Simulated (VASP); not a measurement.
# Sr3SnO (Pm-3m) in VASP: single point with r2SCANh

Aim: the single point of Sr3SnO with r2SCANh.

All numbers are computed with VASP 6.6.1; they aren't measurements. Logs are shortened: lines on timing, memory, paths and dates and some standing lists are left out, and cuts for length are marked.

### 1 The cell of the first run

It takes space group Pm-3m (No. 221, cubic). The conventional cell has a = 5.120 Å, b = 5.120 Å, c = 5.120 Å, α = 90.00°, β = 90.00°, γ = 90.00°. Within 4.8 Å of Sn (site symmetry m-3m) lie 12 Sr at 3.62 Å and 8 O at 4.43 Å. Within 3.4 Å of Sr (site symmetry 4/mmm) lie 2 O at 2.56 Å. O (site symmetry m-3m) has 6 Sr at 2.56 Å within 3.4 Å.

### 2 Single point, r2SCANh

POSCAR

```
Sr3SnO
1.0
    5.1200000000      0.0000000000      0.0000000000
    0.0000000000      5.1200000000      0.0000000000
    0.0000000000      0.0000000000      5.1200000000
Sn Sr O
1 3 1
Direct
    0.0000000000      0.0000000000      0.0000000000
    0.5000000000      0.5000000000      0.0000000000
    0.5000000000      0.0000000000      0.5000000000
    0.0000000000      0.5000000000      0.5000000000
    0.5000000000      0.5000000000      0.5000000000
```

INCAR.step1

```
SYSTEM = Sr3SnO
PREC = Accurate ; ENCUT = 520
EDIFF = 1E-5 ; ISMEAR = -1
SIGMA = 0.05 ; LREAL = .FALSE.
LASPH = .TRUE. ; NELM = 100
ALGO = Normal ; ISIF = 2
LWAVE = .TRUE. ; LCHARG = .FALSE.
GGA = PE ; NBANDS = 33
```

INCAR.step2

```
SYSTEM = Sr3SnO
PREC = Accurate ; ENCUT = 520
EDIFF = 1E-6 ; ISMEAR = -1
SIGMA = 0.05 ; LREAL = .FALSE.
LASPH = .TRUE. ; NELM = 100
ALGO = Normal ; ISIF = 2
LWAVE = .FALSE. ; LCHARG = .FALSE.
METAGGA = R2SCAN ; LHFCALC = .TRUE.
AEXX = 0.1 ; LMIXTAU = .TRUE.
PRECFOCK = Fast ; HFRCUT = -1
ISTART = 1 ; NBANDS = 33
```

KPOINTS

```
Automatic mesh
0
G
  3 3 3
  0 0 0
```

Potentials or basis: VASP PAW PBE potentials, release 64 (Sn_d, Sr_sv, O).

Command:

```
> cat potpaw_PBE.64/Sn_d/POTCAR potpaw_PBE.64/Sr_sv/POTCAR potpaw_PBE.64/O/POTCAR > POTCAR
> cp INCAR.step1 INCAR
> mpirun -np 1 vasp_std > vasp.out
> cp INCAR.step2 INCAR
> mpirun -np 1 vasp_std > vasp.out
```

OUTCAR:

```text
SYSTEM = Sr3SnO
   PREC = Accurate
   ENCUT = 520
   EDIFF = 1E-6
   ISMEAR = -1
   LREAL = .FALSE.
   LASPH = .TRUE.
   NELM = 100
   ISIF = 2
   METAGGA = R2SCAN
   LHFCALC = .TRUE.
   AEXX = 0.1
   PRECFOCK = Fast
   ISTART = 1

 ion  position               nearest neighbor table
   1  0.000  0.000  0.000-   2 3.62   3 3.62   4 3.62   3 3.62   4 3.62   2 3.62   4 3.62   4 3.62
                             2 3.62   3 3.62   3 3.62   2 3.62
   2  0.500  0.500  0.000-   5 2.56   5 2.56   4 3.62   1 3.62   3 3.62   4 3.62   3 3.62   1 3.62
                             3 3.62   3 3.62   1 3.62   4 3.62   4 3.62   1 3.62
   3  0.500  0.000  0.500-   5 2.56   5 2.56   4 3.62   1 3.62   1 3.62   2 3.62   2 3.62   4 3.62
                             2 3.62   2 3.62   1 3.62   4 3.62   1 3.62   4 3.62
   4  0.000  0.500  0.500-   5 2.56   5 2.56   3 3.62   1 3.62   1 3.62   2 3.62   1 3.62   3 3.62
                             1 3.62   2 3.62   3 3.62   2 3.62   2 3.62   3 3.62
   5  0.500  0.500  0.500-   2 2.56   3 2.56   4 2.56   2 2.56   3 2.56   4 2.56

  LATTYP: Found a simple cubic cell.
 ALAT       =     5.1200000000

  Lattice vectors:

 A1 = (   5.1200000000,   0.0000000000,   0.0000000000)
 A2 = (   0.0000000000,   5.1200000000,   0.0000000000)
 A3 = (   0.0000000000,   0.0000000000,   5.1200000000)

Analysis of symmetry for initial positions (statically):
=====================================================================
 Subroutine PRICEL returns:
 Original cell was already a primitive cell.

 Routine SETGRP: Setting up the symmetry group for a
 simple cubic supercell.

 Subroutine GETGRP returns: Found 48 space group operations
 (whereof 48 operations were pure point group operations)
 out of a pool of 48 trial point group operations.

The static configuration has the point symmetry O_h .

Analysis of symmetry for dynamics (positions and initial velocities):
=====================================================================
 Subroutine PRICEL returns:
 Original cell was already a primitive cell.

 Routine SETGRP: Setting up the symmetry group for a
 simple cubic supercell.

 Subroutine GETGRP returns: Found 48 space group operations
 (whereof 48 operations were pure point group operations)
 out of a pool of 48 trial point group operations.

The dynamic configuration has the point symmetry O_h .

 Subroutine INISYM returns: Found 48 space group operations
 (whereof 48 operations are pure point group operations),
 and found     1 'primitive' translations
[... 88 lines left out ...]
   POTIM  = 0.5000    time-step for ionic-motion
   TEBEG  =    0.0;   TEEND  =   0.0 temperature during run
   PSTRESS=    0.0 pullay stress
   NELECT =      50.0000    total number of electrons
   NUPDOWN=      -1.0000    fix difference up-down
   EMIN   =  10.00;   EMAX   =-10.00  energy-range for DOS
   EFERMI =   0.00;   METHOD = LEGACY
   ISMEAR =    -1;   SIGMA  =   0.05  broadening in eV -4-tet -1-fermi 0-gaus
   EFERMI_NEDOS =   21; number of points for ismear=-14 and -15
   IALGO  =     38    algorithm
   IMIX   =      1    mixing-type and parameters
     AMIX     =   0.40;   BMIX     =  1.00
     AMIX_MAG =   1.60;   BMIX_MAG =  1.00
  volume/ion in A,a.u.               =      26.84       181.15
  Fermi-wavevector in a.u.,A,eV,Ry     =   1.177954  2.226010 18.879102  1.387575
  Thomas-Fermi vector in A             =   2.314291
   LORBIT       =      0    0 simple, 1 ext, 2 COOP (PROOUT), +10 PAW based schemes
   METAGGA = R2SCAN    functional components
   LHFCALC =     T    Hartree Fock is set to
   PRECFOCK=fast      Normal, Fast or Accurate (Low or Medium for compatibility)
   ENCUT4O =  -1.0   cutoff for four orbital integrals eV
   NKREDX  =     1    reduce k-point grid by
   NKREDY  =     1    reduce k-point grid by
   NKREDZ  =     1    reduce k-point grid by
   AEXX    =    0.1000 exact exchange contribution
   HFSCREEN=    0.0000 screening length (either q_TF or 0.3 A-1)
   HFSCREENC=   0.0000 screening length for correlation (either q_TF or 0.3 A-1)
   ENCUTFOCK=  -1.0 apply spherical cutoff to Coloumb kernel
   IVDW    =     0    specifies the selected vdW correction
   LEPSILON=     F    determine dielectric tensor
   LRPA    =     F    only Hartree local field effects (RPA)
 non-spin polarized calculation
  energy-cutoff  :      520.00
  volume of cell :      134.22
 maximum number of plane-waves:      3695
 NGX is ok and might be reduce to    40
  NGX = 20; NGY = 20; NGZ = 20

 number of electron      50.0000010 magnetization

 Free energy of the ion-electron system (eV)
  ---------------------------------------------------
  ext. energy  EPLUGINS =         0.00000000
  ---------------------------------------------------
  free energy    TOTEN  =       -79.87143340 eV

  energy without entropy =      -79.86967488  energy(sigma->0) =      -79.87055414

 E-fermi :   4.5008     XC(G=0):  -8.9970

 val. band max:        4.2951950610   @ k =   0.0000   0.0000   0.0000
 cond. band min:       4.6858054479   @ k =   0.0000   0.0000   0.0000
 fundamental gap:      0.3906103869
 Fermi energy:         4.5008423349

 k-point     1 :       0.0000    0.0000    0.0000
  band No.  band energies     occupation
      1     -34.1350      2.00000
      2     -34.0047      2.00000
      3     -34.0047      2.00000
      4     -17.3882      2.00000
      5     -17.3882      2.00000
      6     -17.3882      2.00000
[... 133 lines left out ...]
     32       8.6422      0.00000
     33       9.4529      0.00000

------------------------ aborting loop because EDIFF is reached ----------------------------------------

  FORCE on cell =-STRESS in cart. coord.  units (eV):
  Direction    XX          YY          ZZ          XY          YZ          ZX
  --------------------------------------------------------------------------------------
  -------------------------------------------------------------------------------------
  Total        0.7351192      0.7351192      0.7351192     -0.0000000     -0.0000000      0.0000000
  in kB        8.7752290      8.7752290      8.7752290     -0.0000000     -0.0000000      0.0000000
  external PRESSURE =       8.7752290 kB  Pullay stress =       0.0000000 kB

 VOLUME and BASIS-vectors are now :
 -----------------------------------------------------------------------------
  energy-cutoff  :      520.00
  volume of cell :      134.22
      direct lattice vectors                 reciprocal lattice vectors
     5.120000000  0.000000000  0.000000000     0.195312500  0.000000000  0.000000000
     0.000000000  5.120000000  0.000000000     0.000000000  0.195312500  0.000000000
     0.000000000  0.000000000  5.120000000     0.000000000  0.000000000  0.195312500

 POSITION                                       TOTAL-FORCE (eV/Angst)
 -----------------------------------------------------------------------------------
      0.00000      0.00000      0.00000         0.000000      0.000000      0.000000
      2.56000      2.56000      0.00000         0.000000      0.000000      0.000000
      2.56000      0.00000      2.56000         0.000000      0.000000      0.000000
      0.00000      2.56000      2.56000         0.000000      0.000000      0.000000
      2.56000      2.56000      2.56000         0.000000      0.000000      0.000000
 -----------------------------------------------------------------------------------
    total drift:                               -0.000001     -0.000000      0.000002

  FREE ENERGIE OF THE ION-ELECTRON SYSTEM (eV)
  ---------------------------------------------------
  free  energy   TOTEN  =       -79.8714334038 eV

  energy  without entropy=      -79.8696748837  energy(sigma->0) =      -79.87055414
```

OSZICAR.step1:

```text
N       E                     dE             d eps       ncg     rms          rms(c)
DAV:   1     0.454477444595E+03    0.45448E+03   -0.23859E+04   289   0.163E+03
DAV:   2     0.334100524787E+02   -0.42107E+03   -0.40263E+03   281   0.469E+02
DAV:   3    -0.205057694113E+02   -0.53916E+02   -0.53285E+02   372   0.139E+02
DAV:   4    -0.237909935683E+02   -0.32852E+01   -0.32626E+01   384   0.311E+01
DAV:   5    -0.239659314302E+02   -0.17494E+00   -0.17486E+00   424   0.640E+00    0.277E+01
DAV:   6    -0.212294702589E+02    0.27365E+01   -0.15674E+01   317   0.130E+01    0.240E+01
DAV:   7    -0.211577586350E+02    0.71712E-01   -0.14366E+00   360   0.517E+00    0.127E+01
DAV:   8    -0.211330280700E+02    0.24731E-01   -0.24929E-01   343   0.292E+00    0.862E-01
DAV:   9    -0.211335219666E+02   -0.49390E-03   -0.35552E-02   408   0.712E-01    0.329E-01
DAV:  10    -0.211346530205E+02   -0.11311E-02   -0.53317E-03   311   0.347E-01    0.175E-01
DAV:  11    -0.211346717305E+02   -0.18710E-04   -0.55579E-04   336   0.101E-01    0.430E-02
DAV:  12    -0.211346927899E+02   -0.21059E-04   -0.94029E-05   360   0.485E-02    0.250E-02
DAV:  13    -0.211346921619E+02    0.62803E-06   -0.34776E-06   168   0.113E-02
   1 F= -.21134692E+02 E0= -.21130877E+02  d E =-.763093E-02
```

It took 18 min on 1 thread of Intel Xeon Platinum 8375C at 2.90GHz (Ice Lake), shared host; peak memory 0.29 GiB.

Results:

* Free energy: -79.8714 eV
* Pressure: 0.9 GPa
* Band gap on the k mesh: 0.39 eV

Levels at points of the mesh, in eV from the valence-band top:
```tsv
k point	band 21	band 22	band 23	band 24	band 25	band 26	band 27	band 28	band 29	band 30
(0.00, 0.00, 0.00)	-4.20	-4.20	0.00	0.00	0.00	0.39	0.39	1.21	1.21	1.21
```

Caveat: the PAW data sets were made with another functional, which shifts forces and pressure a little; spin-orbit coupling is left out, which moves the levels of the heavy elements.
